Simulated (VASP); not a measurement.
# GaP (F-43m) in VASP: single point with PBE

Aim: the single point of GaP with PBE.

Program: VASP 6.6.1. These are calculated values, not measurements. Logs are shortened: lines on timing, memory, paths and dates and some standing lists are left out, and cuts for length are marked.

### Step 1. The cell of the first run

The structure is cubic, space group F-43m (No. 216). The conventional cell has a = 5.506 Å, b = 5.506 Å, c = 5.506 Å, α = 90.00°, β = 90.00°, γ = 90.00°. Within 3.1 Å of Ga (site symmetry -43m) lie 4 P at 2.38 Å. Within 3.1 Å of P (site symmetry -43m) lie 4 Ga at 2.38 Å.

### Step 2. Single point, PBE

File INCAR:

```
SYSTEM = GaP
PREC = Accurate
ENCUT = 500
EDIFF = 1E-6
ISMEAR = 0
SIGMA = 0.02
LREAL = .FALSE.
LASPH = .TRUE.
NELM = 120
ALGO = Normal
ISIF = 2
LWAVE = .FALSE.
LCHARG = .FALSE.
GGA = PE
NBANDS = 16
GGA_COMPAT = .FALSE.
```

File KPOINTS:

```
regular mesh
0
G
  8 8 8
  0 0 0
```

File POSCAR:

```
GaP
1.0
    0.0000000000      2.7529840984      2.7529840984
    2.7529840984      0.0000000000      2.7529840984
    2.7529840984      2.7529840984      0.0000000000
Ga P
1 1
Direct
    0.0000000000      0.0000000000      0.0000000000
    0.7500000000      0.7500000000      0.7500000000
```

Potentials or basis: VASP PAW PBE potentials, release 64 (Ga_d, P).

Run with:

```
$ cat potpaw_PBE.64/Ga_d/POTCAR potpaw_PBE.64/P/POTCAR > POTCAR
$ mpirun -np 1 vasp_std > vasp.out
```

OUTCAR:

```text
SYSTEM = GaP
   PREC = Accurate
   ENCUT = 500
   EDIFF = 1E-6
   ISMEAR = 0
   LREAL = .FALSE.
   LASPH = .TRUE.
   NELM = 120
   ISIF = 2
   GGA = PE

 ion  position               nearest neighbor table
   1  0.000  0.000  0.000-   2 2.38   2 2.38   2 2.38   2 2.38
   2  0.750  0.750  0.750-   1 2.38   1 2.38   1 2.38   1 2.38

  LATTYP: Found a face centered cubic cell.
 ALAT       =     5.5059681968

  Lattice vectors:

 A1 = (   0.0000000000,   2.7529840984,   2.7529840984)
 A2 = (   2.7529840984,   0.0000000000,   2.7529840984)
 A3 = (   2.7529840984,   2.7529840984,   0.0000000000)

Analysis of symmetry for initial positions (statically):
=====================================================================
 Subroutine PRICEL returns:
 Original cell was already a primitive cell.

 Routine SETGRP: Setting up the symmetry group for a
 face centered cubic supercell.

 Subroutine GETGRP returns: Found 24 space group operations
 (whereof 24 operations were pure point group operations)
 out of a pool of 48 trial point group operations.

The static configuration has the point symmetry T_d .

Analysis of symmetry for dynamics (positions and initial velocities):
=====================================================================
 Subroutine PRICEL returns:
 Original cell was already a primitive cell.

 Routine SETGRP: Setting up the symmetry group for a
 face centered cubic supercell.

 Subroutine GETGRP returns: Found 24 space group operations
 (whereof 24 operations were pure point group operations)
 out of a pool of 48 trial point group operations.

The dynamic configuration has the point symmetry T_d .

 Subroutine INISYM returns: Found 24 space group operations
 (whereof 24 operations are pure point group operations),
 and found     1 'primitive' translations

----------------------------------------------------------------------------------------

                                     Primitive cell

  volume of cell :      41.7293

  direct lattice vectors                    reciprocal lattice vectors
     0.000000000  2.752984098  2.752984098    -0.181621100  0.181621100  0.181621100
     2.752984098  0.000000000  2.752984098     0.181621100 -0.181621100  0.181621100
     2.752984098  2.752984098  0.000000000     0.181621100  0.181621100 -0.181621100

  length of vectors
     3.893307449  3.893307449  3.893307449     0.314576973  0.314576973  0.314576973

  position of ions in fractional coordinates (direct lattice)
     0.000000000  0.000000000  0.000000000
     0.750000000  0.750000000  0.750000000

  ion indices of the primitive-cell ions
   primitive index   ion index
                 1           1
                 2           2

----------------------------------------------------------------------------------------

 KPOINTS: regular mesh

Automatic generation of k-mesh.
 Grid dimensions read from file:
 generate k-points for:    8    8    8

 Generating k-lattice:

  Cartesian coordinates                     Fractional coordinates (reciprocal lattice)
    -0.022702637  0.022702637  0.022702637     0.125000000  0.000000000  0.000000000
     0.022702637 -0.022702637  0.022702637     0.000000000  0.125000000  0.000000000
     0.022702637  0.022702637 -0.022702637     0.000000000  0.000000000  0.125000000

  Length of vectors
     0.039322122  0.039322122  0.039322122

  Shift w.r.t. Gamma in fractional coordinates (k-lattice)
     0.000000000  0.000000000  0.000000000

 Subroutine IBZKPT returns following result:
 ===========================================

 Found     29 irreducible k-points:

 Following reciprocal coordinates:
            Coordinates               Weight
  0.000000  0.000000  0.000000      1.000000
  0.125000  0.000000  0.000000      8.000000
  0.250000  0.000000  0.000000      8.000000
  0.375000  0.000000  0.000000      8.000000
  0.500000  0.000000  0.000000      4.000000
  0.125000  0.125000  0.000000      6.000000
[... 16 lines left out ...]
  0.500000  0.250000  0.125000     48.000000
 -0.375000  0.250000  0.125000     24.000000
 [... further k-points ...]
   k-points           NKPTS =     29   k-points in BZ     NKDIM =     29   number of bands    NBANDS=     16
   number of dos      NEDOS =    301   number of ions     NIONS =      2
   total plane-waves  NPLWV =  21952
   dimension x,y,z NGX =    28 NGY =   28 NGZ =   28
   dimension x,y,z NGXF=    56 NGYF=   56 NGZF=   56
   ions per type =               1   1
   NGX,Y,Z   is equivalent  to a cutoff of  11.96, 11.96, 11.96 a.u.
   NGXF,Y,Z  is equivalent  to a cutoff of  23.91, 23.91, 23.91 a.u.
 SYSTEM =  GaP
   PREC   = accura    normal or accurate (medium, high low for compatibility)
   ISTART =      0    job   : 0-new  1-cont  2-samecut
   ICHARG =      2    charge: 1-file 2-atom 10-const
   ISPIN  =      1    spin polarized calculation?
   LNONCOLLINEAR =      F non collinear calculations
   LSORBIT =      F    spin-orbit coupling
   LASPH  =      T    aspherical Exc in radial PAW
   ENCUT  =  500.0 eV  36.75 Ry    6.06 a.u.   7.10  7.10  7.10*2*pi/ulx,y,z
   NELM   =    120;   NELMIN=  2; NELMDL= -5     # of ELM steps
   EDIFF  = 0.1E-05   stopping-criterion for ELM
   LREAL  =      F    real-space projection
   EDIFFG = 0.1E-04   stopping-criterion for IOM
   NSW    =      0    number of steps for IOM
   IBRION =     -1    ionic relax: 0-MD 1-quasi-New 2-CG
   NFREE  =      0    steps in history (QN), initial steepest desc. (CG)
   ISIF   =      2    stress and relaxation
   ISYM   =      2    0-nonsym 1-usesym 2-fastsym
   POTIM  = 0.5000    time-step for ionic-motion
   TEBEG  =    0.0;   TEEND  =   0.0 temperature during run
   PSTRESS=    0.0 pullay stress
   NELECT =      18.0000    total number of electrons
   NUPDOWN=      -1.0000    fix difference up-down
   EMIN   =  10.00;   EMAX   =-10.00  energy-range for DOS
   EFERMI =   0.00;   METHOD = LEGACY
   ISMEAR =     0;   SIGMA  =   0.02  broadening in eV -4-tet -1-fermi 0-gaus
   EFERMI_NEDOS =   21; number of points for ismear=-14 and -15
   IALGO  =     38    algorithm
   IMIX   =      4    mixing-type and parameters
     AMIX     =   0.40;   BMIX     =  1.00
     AMIX_MAG =   1.60;   BMIX_MAG =  1.00
  volume/ion in A,a.u.               =      20.86       140.80
  Fermi-wavevector in a.u.,A,eV,Ry     =   1.236949  2.337496 20.817513  1.530044
  Thomas-Fermi vector in A             =   2.371537
   LORBIT       =      0    0 simple, 1 ext, 2 COOP (PROOUT), +10 PAW based schemes
   GGA     = PE    functional components
   LHFCALC =     F    Hartree Fock is set to
   AEXX    =    0.0000 exact exchange contribution
   IVDW    =     0    specifies the selected vdW correction
   LEPSILON=     F    determine dielectric tensor
   LRPA    =     F    only Hartree local field effects (RPA)
 non-spin polarized calculation
 Gauss-broadening in eV      SIGMA  =   0.02
  energy-cutoff  :      500.00
  volume of cell :       41.73
 maximum number of plane-waves:      1068
   NGX = 15   NGY = 15   NGZ = 15

 number of electron      18.0000009 magnetization

 Free energy of the ion-electron system (eV)
  ---------------------------------------------------
  ext. energy  EPLUGINS =         0.00000000
  ---------------------------------------------------
  free energy    TOTEN  =        -9.12545979 eV

  energy without entropy =       -9.12545979  energy(sigma->0) =       -9.12545979

 E-fermi :   4.5039     XC(G=0):  -9.6953

 val. band max:        4.3471986688   @ k =   0.0000   0.0000   0.0000
 cond. band min:       5.9232289242   @ k =   0.0000   0.0000   0.0000
 fundamental gap:      1.5760302554
 Fermi energy:         4.5039460047

 k-point     1 :       0.0000    0.0000    0.0000
  band No.  band energies     occupation
      1     -10.1558      2.00000
      2     -10.1558      2.00000
      3     -10.1558      2.00000
      4     -10.0651      2.00000
      5     -10.0651      2.00000
      6      -7.9203      2.00000
[... 8 lines left out ...]
     15      14.0921      0.00000
     16      14.0921      0.00000

 k-point     2 :       0.1250    0.0000    0.0000
  band No.  band energies     occupation
      1     -10.1676      2.00000
      2     -10.1516      2.00000
      3     -10.1516      2.00000
      4     -10.0651      2.00000
      5     -10.0651      2.00000
      6      -7.7260      2.00000
[... 8 lines left out ...]
     15      13.4865      0.00000
     16      13.9053      0.00000

 k-point     3 :       0.2500    0.0000    0.0000
  band No.  band energies     occupation
      1     -10.1940      2.00000
      2     -10.1425      2.00000
      3     -10.1425      2.00000
      4     -10.0639      2.00000
      5     -10.0639      2.00000
      6      -7.1757      2.00000
[... 8 lines left out ...]
     15      13.3024      0.00000
     16      14.1925      0.00000

 k-point     4 :       0.3750    0.0000    0.0000
  band No.  band energies     occupation
      1     -10.2182      2.00000
      2     -10.1355      2.00000
      3     -10.1355      2.00000
      4     -10.0605      2.00000
      5     -10.0605      2.00000
      6      -6.4129      2.00000
[... 8 lines left out ...]
     15      14.4578      0.00000
     16      14.4578      0.00000
[... 324 lines left out ...]
 k-point    22 :       0.3750    0.2500    0.1250
  band No.  band energies     occupation
      1     -10.2152      2.00000
      2     -10.1317      2.00000
      3     -10.1281      2.00000
      4     -10.0745      2.00000
      5     -10.0569      2.00000
      6      -6.7070      2.00000
[... 8 lines left out ...]
     15      15.3489      0.00000
     16      16.5750      0.00000

 k-point    23 :       0.5000    0.2500    0.1250
  band No.  band energies     occupation
      1     -10.2291      2.00000
      2     -10.1283      2.00000
      3     -10.1199      2.00000
      4     -10.0726      2.00000
      5     -10.0570      2.00000
      6      -5.9899      2.00000
[... 8 lines left out ...]
     15      15.7261      0.00000
     16      17.0438      0.00000

 k-point    24 :      -0.3750    0.2500    0.1250
  band No.  band energies     occupation
      1     -10.2342      2.00000
      2     -10.1278      2.00000
      3     -10.1169      2.00000
      4     -10.0695      2.00000
      5     -10.0584      2.00000
      6      -5.5638      2.00000
[... 8 lines left out ...]
     15      16.2404      0.00000
     16      16.6814      0.00000

 [... further k-points ...]
[... 5 lines left out ...]
  --------------------------------------------------------------------------------------
  -------------------------------------------------------------------------------------
  Total       -0.0192379     -0.0192379     -0.0192379     -0.0000000      0.0000000      0.0000000
  in kB       -0.7386307     -0.7386307     -0.7386307     -0.0000000      0.0000000      0.0000000
  external PRESSURE =      -0.7386307 kB  Pullay stress =       0.0000000 kB

 VOLUME and BASIS-vectors are now :
 -----------------------------------------------------------------------------
  energy-cutoff  :      500.00
  volume of cell :       41.73
      direct lattice vectors                 reciprocal lattice vectors
     0.000000000  2.752984098  2.752984098    -0.181621100  0.181621100  0.181621100
     2.752984098  0.000000000  2.752984098     0.181621100 -0.181621100  0.181621100
     2.752984098  2.752984098  0.000000000     0.181621100  0.181621100 -0.181621100

 POSITION                                       TOTAL-FORCE (eV/Angst)
 -----------------------------------------------------------------------------------
      0.00000      0.00000      0.00000         0.000000      0.000000      0.000000
      4.12948      4.12948      4.12948        -0.000000     -0.000000     -0.000000
 -----------------------------------------------------------------------------------
    total drift:                               -0.000001     -0.000001     -0.000001

  FREE ENERGIE OF THE ION-ELECTRON SYSTEM (eV)
  ---------------------------------------------------
  free  energy   TOTEN  =        -9.1254597922 eV

  energy  without entropy=       -9.1254597922  energy(sigma->0) =       -9.12545979
```

Wall time 14 s (1 thread of Intel Xeon 8481C, shared host); peak memory 0.16 GiB.

What came out:

* Free energy: -9.1255 eV
* Pressure: -0.1 GPa
* Band gap on the k mesh: 1.58 eV

A k mesh can miss the band edges.
